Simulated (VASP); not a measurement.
# NiO (Fm-3m) in VASP: single point with PBE+U

Aim: the single point of NiO with PBE+U.

Program: VASP 6.6.1. These are calculated values, not measurements. Logs are shortened: lines on timing, memory, paths and dates and some standing lists are left out, and cuts for length are marked.

### Step 1. The cell of the first run

The structure is cubic, space group Fm-3m (No. 225). The conventional cell has a = 4.183 Å, b = 4.183 Å, c = 4.183 Å, α = 90.00°, β = 90.00°, γ = 90.00°. Within 2.8 Å of Ni (site symmetry m-3m) lie 6 O at 2.09 Å. O (site symmetry m-3m) has 6 Ni at 2.09 Å within 2.8 Å.

### Step 2. Single point, PBE+U, collinear spin, ferromagnetic start

INCAR

```
PREC = Accurate
ENCUT = 700
EDIFF = 1E-6
ISMEAR = -5
SIGMA = 0.1
LREAL = F
LASPH = T
NELM = 200
ALGO = Normal
ISIF = 2
LWAVE = F
LCHARG = F
ISPIN = 2
MAGMOM = 2 0
LORBIT = 11
LMAXMIX = 4
LDAU = T
LDAUTYPE = 2
LDAUL = 2 -1
LDAUU = 6.2 0
LDAUJ = 0 0
LDAUPRINT = 1
GGA = PE
NBANDS = 23
GGA_COMPAT = F
```

KPOINTS

```
regular mesh
0
Gamma
  10 10 10
```

POSCAR

```
NiO
1.0
    0.0000000000      2.0913095126      2.0913095126
    2.0913095126      0.0000000000      2.0913095126
    2.0913095126      2.0913095126      0.0000000000
Ni O
1 1
Direct
    0.0000000000      0.0000000000      0.0000000000
    0.5000000000      0.5000000000      0.5000000000
```

Potentials or basis: VASP PAW PBE potentials, release 64 (Ni_sv_GW, O).

Run with:

```bash
> cat potpaw_PBE.64/Ni_sv_GW/POTCAR potpaw_PBE.64/O/POTCAR > POTCAR
> mpirun -np 1 vasp_std > vasp.out
```

OUTCAR:

```text
PREC = Accurate
   ENCUT = 700
   EDIFF = 1E-6
   ISMEAR = -5
   LREAL = F
   LASPH = T
   NELM = 200
   ISIF = 2
   ISPIN = 2
   LORBIT = 11
   GGA = PE

 ion  position               nearest neighbor table
   1  0.000  0.000  0.000-   2 2.09   2 2.09   2 2.09   2 2.09   2 2.09   2 2.09
   2  0.500  0.500  0.500-   1 2.09   1 2.09   1 2.09   1 2.09   1 2.09   1 2.09

  LATTYP: Found a face centered cubic cell.
 ALAT       =     4.1826190252

  Lattice vectors:

 A1 = (   0.0000000000,   2.0913095126,   2.0913095126)
 A2 = (   2.0913095126,   0.0000000000,   2.0913095126)
 A3 = (   2.0913095126,   2.0913095126,   0.0000000000)

Analysis of symmetry for initial positions (statically):
=====================================================================
 Subroutine PRICEL returns:
 Original cell was already a primitive cell.

 Routine SETGRP: Setting up the symmetry group for a
 face centered cubic supercell.

 Subroutine GETGRP returns: Found 48 space group operations
 (whereof 48 operations were pure point group operations)
 out of a pool of 48 trial point group operations.

The static configuration has the point symmetry O_h .

Analysis of symmetry for dynamics (positions and initial velocities):
=====================================================================
 Subroutine PRICEL returns:
 Original cell was already a primitive cell.

 Routine SETGRP: Setting up the symmetry group for a
 face centered cubic supercell.

 Subroutine GETGRP returns: Found 48 space group operations
 (whereof 48 operations were pure point group operations)
 out of a pool of 48 trial point group operations.

The dynamic configuration has the point symmetry O_h .

Analysis of structural, dynamic, and magnetic symmetry:
=====================================================================
 Subroutine PRICEL returns:
 Original cell was already a primitive cell.

 Routine SETGRP: Setting up the symmetry group for a
 face centered cubic supercell.

 Subroutine GETGRP returns: Found 48 space group operations
 (whereof 48 operations were pure point group operations)
 out of a pool of 48 trial point group operations.

The overall configuration has the point symmetry O_h .

 Subroutine INISYM returns: Found 48 space group operations
 (whereof 48 operations are pure point group operations),
 and found     1 'primitive' translations

----------------------------------------------------------------------------------------

                                     Primitive cell

  volume of cell :      18.2930

  direct lattice vectors                    reciprocal lattice vectors
     0.000000000  2.091309513  2.091309513    -0.239084649  0.239084649  0.239084649
     2.091309513  0.000000000  2.091309513     0.239084649 -0.239084649  0.239084649
     2.091309513  2.091309513  0.000000000     0.239084649  0.239084649 -0.239084649

  length of vectors
     2.957558276  2.957558276  2.957558276     0.414106759  0.414106759  0.414106759

  position of ions in fractional coordinates (direct lattice)
     0.000000000  0.000000000  0.000000000
     0.500000000  0.500000000  0.500000000

  ion indices of the primitive-cell ions
   primitive index   ion index
                 1           1
                 2           2

----------------------------------------------------------------------------------------

 KPOINTS: regular mesh

Automatic generation of k-mesh.
 Grid dimensions read from file:
 generate k-points for:   10   10   10

[... 67 lines left out ...]
   EDIFFG = 0.1E-04   stopping-criterion for IOM
   NSW    =      0    number of steps for IOM
   IBRION =     -1    ionic relax: 0-MD 1-quasi-New 2-CG
   NFREE  =      0    steps in history (QN), initial steepest desc. (CG)
   ISIF   =      2    stress and relaxation
   ISYM   =      2    0-nonsym 1-usesym 2-fastsym
   POTIM  = 0.5000    time-step for ionic-motion
   TEBEG  =    0.0;   TEEND  =   0.0 temperature during run
   PSTRESS=    0.0 pullay stress
   NELECT =      24.0000    total number of electrons
   NUPDOWN=      -1.0000    fix difference up-down
   EMIN   =  10.00;   EMAX   =-10.00  energy-range for DOS
   EFERMI =   0.00;   METHOD = LEGACY
   ISMEAR =    -5;   SIGMA  =   0.10  broadening in eV -4-tet -1-fermi 0-gaus
   EFERMI_NEDOS =   21; number of points for ismear=-14 and -15
   IALGO  =     38    algorithm
   IMIX   =      4    mixing-type and parameters
     AMIX     =   0.40;   BMIX     =  1.00
     AMIX_MAG =   1.60;   BMIX_MAG =  1.00
  volume/ion in A,a.u.               =       9.15        61.72
  Fermi-wavevector in a.u.,A,eV,Ry     =   1.792188  3.386745 43.701074  3.211938
  Thomas-Fermi vector in A             =   2.854603
   LORBIT       =     11    0 simple, 1 ext, 2 COOP (PROOUT), +10 PAW based schemes
 LDA+U is selected, type is set to LDAUTYPE =  2
   angular momentum for each species LDAUL =     2   -1
   U (eV)           for each species LDAUU =   6.2  0.0
   J (eV)           for each species LDAUJ =   0.0  0.0
   GGA     = PE    functional components
   LHFCALC =     F    Hartree Fock is set to
   AEXX    =    0.0000 exact exchange contribution
   IVDW    =     0    specifies the selected vdW correction
   LEPSILON=     F    determine dielectric tensor
   LRPA    =     F    only Hartree local field effects (RPA)
 spin polarized calculation
 Fermi weights with tetrahedron method with Bloechl corrections
  energy-cutoff  :      700.00
  volume of cell :       18.29
 maximum number of plane-waves:       785
 NGX is ok and might be reduce to    28

atom =   1  type =  1  l = 2

 onsite density matrix

spin component  1

  0.9386 -0.0000 -0.0000 -0.0000  0.0000
 -0.0000  0.9386 -0.0000 -0.0000 -0.0000
 -0.0000 -0.0000  0.9697 -0.0000 -0.0000
 -0.0000 -0.0000 -0.0000  0.9386  0.0000
  0.0000 -0.0000 -0.0000  0.0000  0.9697

spin component  2

  0.9315  0.0000  0.0000 -0.0000 -0.0000
  0.0000  0.9315  0.0000  0.0000  0.0000
  0.0000  0.0000  0.0956  0.0000  0.0000
 -0.0000  0.0000  0.0000  0.9315 -0.0000
 -0.0000  0.0000  0.0000 -0.0000  0.0956

 occupancies and eigenvectors

  o =  0.0956  v =  0.0000  0.0000  0.0000  0.0000  0.0000  0.0000 -0.0000  0.8107  0.0000  0.5855      0.0000  0.0000  0.0000  0.0000  0.0000  0.0000  0.0000  0.0000  0.0000  0.0000
  o =  0.0956  v =  0.0000  0.0000  0.0000  0.0000  0.0000  0.0000 -0.0000  0.5855 -0.0000 -0.8107      0.0000  0.0000  0.0000  0.0000  0.0000  0.0000  0.0000  0.0000  0.0000  0.0000
  o =  0.9315  v =  0.0000  0.0000  0.0000  0.0000  0.0000  0.0000  0.7781  0.0000  0.6281 -0.0000      0.0000  0.0000  0.0000  0.0000  0.0000  0.0000  0.0000  0.0000  0.0000  0.0000
  o =  0.9315  v =  0.0000  0.0000  0.0000  0.0000  0.0000  1.0000  0.0000  0.0000  0.0000  0.0000      0.0000  0.0000  0.0000  0.0000  0.0000  0.0000  0.0000  0.0000  0.0000  0.0000
  o =  0.9315  v =  0.0000  0.0000  0.0000  0.0000  0.0000  0.0000  0.6281 -0.0000 -0.7781  0.0000      0.0000  0.0000  0.0000  0.0000  0.0000  0.0000  0.0000  0.0000  0.0000  0.0000
  o =  0.9386  v =  0.0000 -0.4636 -0.0000  0.8860  0.0000  0.0000  0.0000  0.0000  0.0000  0.0000      0.0000  0.0000  0.0000  0.0000  0.0000  0.0000  0.0000  0.0000  0.0000  0.0000
  o =  0.9386  v =  1.0000  0.0000  0.0000  0.0000  0.0000  0.0000  0.0000  0.0000  0.0000  0.0000      0.0000  0.0000  0.0000  0.0000  0.0000  0.0000  0.0000  0.0000  0.0000  0.0000
  o =  0.9386  v =  0.0000  0.8860  0.0000  0.4636  0.0000  0.0000  0.0000  0.0000  0.0000  0.0000      0.0000  0.0000  0.0000  0.0000  0.0000  0.0000  0.0000  0.0000  0.0000  0.0000
  o =  0.9697  v =  0.0000 -0.0000  0.9680  0.0000 -0.2508  0.0000  0.0000  0.0000  0.0000  0.0000      0.0000  0.0000  0.0000  0.0000  0.0000  0.0000  0.0000  0.0000  0.0000  0.0000
  o =  0.9697  v =  0.0000 -0.0000  0.2508 -0.0000  0.9680  0.0000  0.0000  0.0000  0.0000  0.0000      0.0000  0.0000  0.0000  0.0000  0.0000  0.0000  0.0000  0.0000  0.0000  0.0000

 number of electron      24.0000000 magnetization       2.0000090

 Free energy of the ion-electron system (eV)
  ---------------------------------------------------
  ext. energy  EPLUGINS =         0.00000000
  ---------------------------------------------------
  free energy    TOTEN  =       -10.22746315 eV

  energy without entropy =      -10.22746315  energy(sigma->0) =      -10.22746315

 E-fermi :   6.4958     XC(G=0): -12.9832

 val. band max:        6.2361220708   @ k =   0.5000   0.0000   0.0000
 cond. band min:       8.5495262297   @ k =   0.0000   0.0000   0.0000
 fundamental gap:      2.3134041589
 Fermi energy:         6.4957920157

 spin component 1

 k-point     1 :       0.0000    0.0000    0.0000
  band No.  band energies     occupation
      1     -97.8177      1.00000
      2     -58.1945      1.00000
      3     -58.1945      1.00000
      4     -58.1945      1.00000
      5     -12.9583      1.00000
      6       0.6052      1.00000
[... 1241 lines left out ...]
     22      39.3296      0.00000
     23      39.4230      0.00000

 [... further k-points ...]

------------------------ aborting loop because EDIFF is reached ----------------------------------------

  FORCE on cell =-STRESS in cart. coord.  units (eV):
  Direction    XX          YY          ZZ          XY          YZ          ZX
  --------------------------------------------------------------------------------------
  -------------------------------------------------------------------------------------
  Total        1.1105879      1.1105879      1.1105879      0.0000000     -0.0000000      0.0000000
  in kB       97.2699224     97.2699224     97.2699224      0.0000000     -0.0000000      0.0000000
  external PRESSURE =      97.2699224 kB  Pullay stress =       0.0000000 kB

 VOLUME and BASIS-vectors are now :
 -----------------------------------------------------------------------------
  energy-cutoff  :      700.00
  volume of cell :       18.29
      direct lattice vectors                 reciprocal lattice vectors
     0.000000000  2.091309513  2.091309513    -0.239084649  0.239084649  0.239084649
     2.091309513  0.000000000  2.091309513     0.239084649 -0.239084649  0.239084649
     2.091309513  2.091309513  0.000000000     0.239084649  0.239084649 -0.239084649

 POSITION                                       TOTAL-FORCE (eV/Angst)
 -----------------------------------------------------------------------------------
      0.00000      0.00000      0.00000         0.000000      0.000000      0.000000
      2.09131      2.09131      2.09131        -0.000000      0.000000     -0.000000
 -----------------------------------------------------------------------------------
    total drift:                               -0.000000      0.000000      0.000000

  FREE ENERGIE OF THE ION-ELECTRON SYSTEM (eV)
  ---------------------------------------------------
  free  energy   TOTEN  =       -10.2274631462 eV

  energy  without entropy=      -10.2274631462  energy(sigma->0) =      -10.22746315

 total charge

# of ion       s       p       d       f       tot
--------------------------------------------------
    1        2.161   6.228   7.715   0.010  16.113
    2        1.544   3.500   0.000   0.000   5.044
--------------------------------------------------
tot          3.705   9.728   7.715   0.010  21.157

 magnetization (x)

# of ion       s       p       d       f       tot
--------------------------------------------------
    1        0.010   0.013   1.767   0.001   1.790
    2        0.022   0.150   0.000   0.000   0.173
--------------------------------------------------
tot          0.032   0.163   1.767   0.001   1.963
```

It took 2.3 min on 1 thread of Intel Xeon Platinum 8375C at 2.90GHz (Ice Lake), shared host; peak memory 0.22 GiB.

What came out:

| Quantity | Value |
| --- | --- |
| Free energy | -10.2275 eV |
| Pressure | 9.7 GPa |
| Band gap on the k mesh | 2.31 eV (least direct gap 3.39 eV) |
| Net moment | 2.00 μB per cell |
| Site moments | Ni +1.79; O +0.17 μB |
| Valence electrons inside the program's atomic spheres | Ni 16.11; O 5.04 |

Eigenvalues of the final occupation matrices:
| site | spin | trace | eigenvalues |
| --- | --- | --- | --- |
| site 1 d | 1 | 4.76 | 0.94 0.94 0.94 0.97 0.97 |
| site 1 d | 2 | 2.99 | 0.10 0.10 0.93 0.93 0.93 |

Caveat: the cell stands under pressure; a cell with one magnetic atom can't hold antiferromagnetic order, which such compounds often take. The state reached can hang on the start; a lower one may exist.
